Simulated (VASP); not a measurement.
# KRb (Pm-3m) in VASP: relaxation of cell and atoms with PBE

Aim: the relaxation of cell and atoms of KRb with PBE.

Everything below comes from runs of VASP 6.6.1. Logs are shortened: lines on timing, memory, paths and dates and some standing lists are left out, and cuts for length are marked.

## Step 1: The cell of the first run

The structure is cubic, space group Pm-3m (No. 221). Conventional cell: a = 5.410 Å, b = 5.410 Å, c = 5.410 Å, α = 90.00°, β = 90.00°, γ = 90.00°.

## Step 2: Relaxation of cell and atoms, PBE

INCAR reads:

```
SYSTEM = KRb
PREC = Accurate
ENCUT = 500
EDIFF = 1E-7
ISMEAR = 1
SIGMA = 0.05
LREAL = .False.
LASPH = .True.
NELM = 120
ALGO = Normal
ISIF = 3
LWAVE = .False.
LCHARG = .False.
GGA = PE
IBRION = 2
NSW = 80
EDIFFG = -0.01
GGA_COMPAT = .False.
NELMIN = 4
```

KPOINTS reads:

```
regular mesh
0
Gamma
  4 4 4
  0 0 0
```

POSCAR reads:

```
KRb
1.0
    5.4100000000      0.0000000000      0.0000000000
    0.0000000000      5.4100000000      0.0000000000
    0.0000000000      0.0000000000      5.4100000000
Rb K
1 1
Direct
    0.0000000000      0.0000000000      0.0000000000
    0.5000000000      0.5000000000      0.5000000000
```

Potentials or basis: VASP PAW PBE potentials, release 64 (Rb_sv, K_sv).

Started as:

```
$ cat potpaw_PBE.64/Rb_sv/POTCAR potpaw_PBE.64/K_sv/POTCAR > POTCAR
$ mpirun -np 1 vasp_std > vasp.out
```

OUTCAR:

```text
SYSTEM = KRb
   PREC = Accurate
   ENCUT = 500
   EDIFF = 1E-7
   ISMEAR = 1
   LREAL = .False.
   LASPH = .True.
   NELM = 120
   ISIF = 3
   GGA = PE
   IBRION = 2
   NSW = 80
   EDIFFG = -0.01
   NELMIN = 4

 ion  position               nearest neighbor table
   1  0.000  0.000  0.000-   2 4.69   2 4.69   2 4.69   2 4.69   2 4.69   2 4.69   2 4.69   2 4.69

   2  0.500  0.500  0.500-   1 4.69   1 4.69   1 4.69   1 4.69   1 4.69   1 4.69   1 4.69   1 4.69

  LATTYP: Found a simple cubic cell.
 ALAT       =     5.4100000000

  Lattice vectors:

 A1 = (   5.4100000000,   0.0000000000,   0.0000000000)
 A2 = (   0.0000000000,   5.4100000000,   0.0000000000)
 A3 = (   0.0000000000,   0.0000000000,   5.4100000000)

Analysis of symmetry for initial positions (statically):
=====================================================================
 Subroutine PRICEL returns:
 Original cell was already a primitive cell.

 Routine SETGRP: Setting up the symmetry group for a
 simple cubic supercell.

 Subroutine GETGRP returns: Found 48 space group operations
 (whereof 48 operations were pure point group operations)
 out of a pool of 48 trial point group operations.

The static configuration has the point symmetry O_h .

Analysis of symmetry for dynamics (positions and initial velocities):
=====================================================================
 Subroutine PRICEL returns:
 Original cell was already a primitive cell.

 Routine SETGRP: Setting up the symmetry group for a
 simple cubic supercell.

 Subroutine GETGRP returns: Found 48 space group operations
 (whereof 48 operations were pure point group operations)
 out of a pool of 48 trial point group operations.

The dynamic configuration has the point symmetry O_h .

 Subroutine INISYM returns: Found 48 space group operations
 (whereof 48 operations are pure point group operations),
 and found     1 'primitive' translations

----------------------------------------------------------------------------------------

                                     Primitive cell

  volume of cell :     158.3404

  direct lattice vectors                    reciprocal lattice vectors
     5.410000000  0.000000000  0.000000000     0.184842884  0.000000000  0.000000000
     0.000000000  5.410000000  0.000000000     0.000000000  0.184842884  0.000000000
     0.000000000  0.000000000  5.410000000     0.000000000  0.000000000  0.184842884

  length of vectors
     5.410000000  5.410000000  5.410000000     0.184842884  0.184842884  0.184842884

  position of ions in fractional coordinates (direct lattice)
     0.000000000  0.000000000  0.000000000
     0.500000000  0.500000000  0.500000000

  ion indices of the primitive-cell ions
   primitive index   ion index
                 1           1
                 2           2

----------------------------------------------------------------------------------------

 KPOINTS: regular mesh

Automatic generation of k-mesh.
 Grid dimensions read from file:
 generate k-points for:    4    4    4

 Generating k-lattice:

  Cartesian coordinates                     Fractional coordinates (reciprocal lattice)
     0.046210721  0.000000000  0.000000000     0.250000000  0.000000000  0.000000000
     0.000000000  0.046210721  0.000000000     0.000000000  0.250000000  0.000000000
     0.000000000  0.000000000  0.046210721     0.000000000  0.000000000  0.250000000

  Length of vectors
     0.046210721  0.046210721  0.046210721

  Shift w.r.t. Gamma in fractional coordinates (k-lattice)
     0.000000000  0.000000000  0.000000000

 Subroutine IBZKPT returns following result:
 ===========================================

 Found     10 irreducible k-points:

 Following reciprocal coordinates:
            Coordinates               Weight
  0.000000  0.000000  0.000000      1.000000
  0.250000  0.000000  0.000000      6.000000
  0.500000  0.000000  0.000000      3.000000
  0.250000  0.250000  0.000000     12.000000
  0.500000  0.250000  0.000000     12.000000
  0.500000  0.500000  0.000000      3.000000
  0.250000  0.250000  0.250000      8.000000
  0.500000  0.250000  0.250000     12.000000
  0.500000  0.500000  0.250000      6.000000
  0.500000  0.500000  0.500000      1.000000
   k-points           NKPTS =     10   k-points in BZ     NKDIM =     10   number of bands    NBANDS=     13
   number of dos      NEDOS =    301   number of ions     NIONS =      2
   total plane-waves  NPLWV =  64000
   dimension x,y,z NGX =    40 NGY =   40 NGZ =   40
   dimension x,y,z NGXF=    80 NGYF=   80 NGZF=   80
   ions per type =               1   1
   NGX,Y,Z   is equivalent  to a cutoff of  12.29, 12.29, 12.29 a.u.
   NGXF,Y,Z  is equivalent  to a cutoff of  24.58, 24.58, 24.58 a.u.
 SYSTEM =  KRb
   PREC   = accura    normal or accurate (medium, high low for compatibility)
   ISTART =      0    job   : 0-new  1-cont  2-samecut
   ICHARG =      2    charge: 1-file 2-atom 10-const
   ISPIN  =      1    spin polarized calculation?
   LNONCOLLINEAR =      F non collinear calculations
   LSORBIT =      F    spin-orbit coupling
   LASPH  =      T    aspherical Exc in radial PAW
   ENCUT  =  500.0 eV  36.75 Ry    6.06 a.u.   9.86  9.86  9.86*2*pi/ulx,y,z
   NELM   =    120;   NELMIN=  4; NELMDL= -5     # of ELM steps
   EDIFF  = 0.1E-06   stopping-criterion for ELM
   LREAL  =      F    real-space projection
   EDIFFG = -.1E-01   stopping-criterion for IOM
   NSW    =     80    number of steps for IOM
   IBRION =      2    ionic relax: 0-MD 1-quasi-New 2-CG
   NFREE  =      1    steps in history (QN), initial steepest desc. (CG)
   ISIF   =      3    stress and relaxation
   ISYM   =      2    0-nonsym 1-usesym 2-fastsym
   POTIM  = 0.5000    time-step for ionic-motion
   TEBEG  =    0.0;   TEEND  =   0.0 temperature during run
   PSTRESS=    0.0 pullay stress
   NELECT =      18.0000    total number of electrons
   NUPDOWN=      -1.0000    fix difference up-down
   EMIN   =  10.00;   EMAX   =-10.00  energy-range for DOS
   EFERMI =   0.00;   METHOD = LEGACY
   ISMEAR =     1;   SIGMA  =   0.05  broadening in eV -4-tet -1-fermi 0-gaus
   EFERMI_NEDOS =   21; number of points for ismear=-14 and -15
   IALGO  =     38    algorithm
   IMIX   =      4    mixing-type and parameters
     AMIX     =   0.40;   BMIX     =  1.00
     AMIX_MAG =   1.60;   BMIX_MAG =  1.00
  volume/ion in A,a.u.               =      79.17       534.27
  Fermi-wavevector in a.u.,A,eV,Ry     =   0.793052  1.498651  8.557135  0.628932
  Thomas-Fermi vector in A             =   1.898912
   LORBIT       =      0    0 simple, 1 ext, 2 COOP (PROOUT), +10 PAW based schemes
   GGA     = PE    functional components
   LHFCALC =     F    Hartree Fock is set to
   AEXX    =    0.0000 exact exchange contribution
   IVDW    =     0    specifies the selected vdW correction
   LEPSILON=     F    determine dielectric tensor
   LRPA    =     F    only Hartree local field effects (RPA)
 conjugate gradient relaxation of ions
 non-spin polarized calculation
 Methfessel and Paxton  Order N= 1 SIGMA  =   0.05
  energy-cutoff  :      500.00
  volume of cell :      158.34
 maximum number of plane-waves:      4068
 NGX is ok and might be reduce to    40

--------------------------------------- Ionic step        1  -------------------------------------------

 number of electron      18.0000003 magnetization

 Free energy of the ion-electron system (eV)
  ---------------------------------------------------
  ext. energy  EPLUGINS =         0.00000000
  ---------------------------------------------------
  free energy    TOTEN  =        -1.94412908 eV

  energy without entropy =       -1.94263582  energy(sigma->0) =       -1.94363133

------------------------ aborting loop because EDIFF is reached ----------------------------------------

  FORCE on cell =-STRESS in cart. coord.  units (eV):
  Direction    XX          YY          ZZ          XY          YZ          ZX
  --------------------------------------------------------------------------------------
  -------------------------------------------------------------------------------------
  Total        0.1408066      0.1408066      0.1408066     -0.0000000      0.0000000      0.0000000
  in kB        1.4247605      1.4247605      1.4247605     -0.0000000      0.0000000      0.0000000
  external PRESSURE =       1.4247605 kB  Pullay stress =       0.0000000 kB

 VOLUME and BASIS-vectors are now :
 -----------------------------------------------------------------------------
  energy-cutoff  :      500.00
  volume of cell :      158.34
      direct lattice vectors                 reciprocal lattice vectors
     5.410000000  0.000000000  0.000000000     0.184842884  0.000000000  0.000000000
     0.000000000  5.410000000  0.000000000     0.000000000  0.184842884  0.000000000
     0.000000000  0.000000000  5.410000000     0.000000000  0.000000000  0.184842884
[... 37 lines left out ...]
 POSITION                                       TOTAL-FORCE (eV/Angst)
 -----------------------------------------------------------------------------------
      0.00000      0.00000      0.00000         0.000000      0.000000      0.000000
      2.71419      2.71419      2.71419        -0.000000      0.000000      0.000000
 -----------------------------------------------------------------------------------
    total drift:                               -0.000000      0.000000     -0.000000

  FREE ENERGIE OF THE ION-ELECTRON SYSTEM (eV)
  ---------------------------------------------------
  free  energy   TOTEN  =        -1.9453811728 eV

  energy  without entropy=       -1.9438744078  energy(sigma->0) =       -1.94487892

--------------------------------------- Ionic step        3  -------------------------------------------

 number of electron      18.0000001 magnetization

 Free energy of the ion-electron system (eV)
  ---------------------------------------------------
  ext. energy  EPLUGINS =         0.00000000
  ---------------------------------------------------
  free energy    TOTEN  =        -1.94703701 eV

  energy without entropy =       -1.94548983  energy(sigma->0) =       -1.94652128

 E-fermi :  -0.1021     XC(G=0):  -5.5466

 val. band max:       -0.1085219886   @ k =   0.5000   0.2500   0.2500
 cond. band min:      -0.0522162882   @ k =   0.5000   0.2500   0.2500
 fundamental gap:      0.0563057003
 Fermi energy:        -0.1020725223

 k-point     1 :       0.0000    0.0000    0.0000
  band No.  band energies     occupation
      1     -32.2371      2.00000
      2     -28.9064      2.00000
      3     -15.7152      2.00000
      4     -15.7152      2.00000
      5     -15.7152      2.00000
      6     -12.9853      2.00000
      7     -12.9853      2.00000
      8     -12.9853      2.00000
      9      -2.1071      2.00000
     10       1.3938      0.00000
     11       1.3938      0.00000
     12       3.2803      0.00000
     13       3.2803      0.00000

 k-point     2 :       0.2500    0.0000    0.0000
  band No.  band energies     occupation
      1     -32.2371      2.00000
      2     -28.9062      2.00000
      3     -15.7185      2.00000
      4     -15.7149      2.00000
      5     -15.7149      2.00000
      6     -12.9966      2.00000
      7     -12.9846      2.00000
      8     -12.9846      2.00000
      9      -1.7341      2.00000
     10       0.6878     -0.00000
     11       1.6786      0.00000
[... 150 lines left out ...]
 POSITION                                       TOTAL-FORCE (eV/Angst)
 -----------------------------------------------------------------------------------
      0.00000      0.00000      0.00000         0.000000      0.000000      0.000000
      2.74175      2.74175      2.74175        -0.000000      0.000000      0.000000
 -----------------------------------------------------------------------------------
    total drift:                               -0.000000      0.000000     -0.000000

  FREE ENERGIE OF THE ION-ELECTRON SYSTEM (eV)
  ---------------------------------------------------
  free  energy   TOTEN  =        -1.9470370090 eV

  energy  without entropy=       -1.9454898337  energy(sigma->0) =       -1.94652128

 reached required accuracy - stopping structural energy minimisation
```

Wall time 71 s (1 thread of Intel Xeon (Emerald Rapids), shared host); peak memory 0.24 GiB.

Results:

```
Free energy                           : -1.9470 eV
Relaxed volume                        : 82.44 Å³/atom
Relaxed cell                          : a = 5.483 Å, b = 5.483 Å, c = 5.483 Å, α = 90.00°, β = 90.00°, γ = 90.00°
Space group after relaxing (to 0.1 Å) : Pm-3m (No. 221)
Energy gained by relaxing             : 1.5 meV/atom
Ionic steps                           : 3
Pressure after relaxing               : 0.0 GPa
Band gap on the k mesh                : zero (bands 9 and 10 overlap by 1.78 eV)
```

The path:
```csv
step,energy change (eV),largest force (eV/Å),pressure (GPa),volume (Å³)
1,0.0000,0.0000,0.14,158.34
2,-0.0013,0.0000,0.11,159.96
3,-0.0029,0.0000,0.00,164.88
```

Final structure:
```
Rb K
1.0
     5.48350    0.00000    0.00000
     0.00000    5.48350    0.00000
     0.00000    0.00000    5.48350
Rb K
1 1
Direct
  0.00000 0.00000 0.00000
  0.50000 0.50000 0.50000
```

The gap in the log of VASP goes by the Fermi energy; the results here count the filled bands.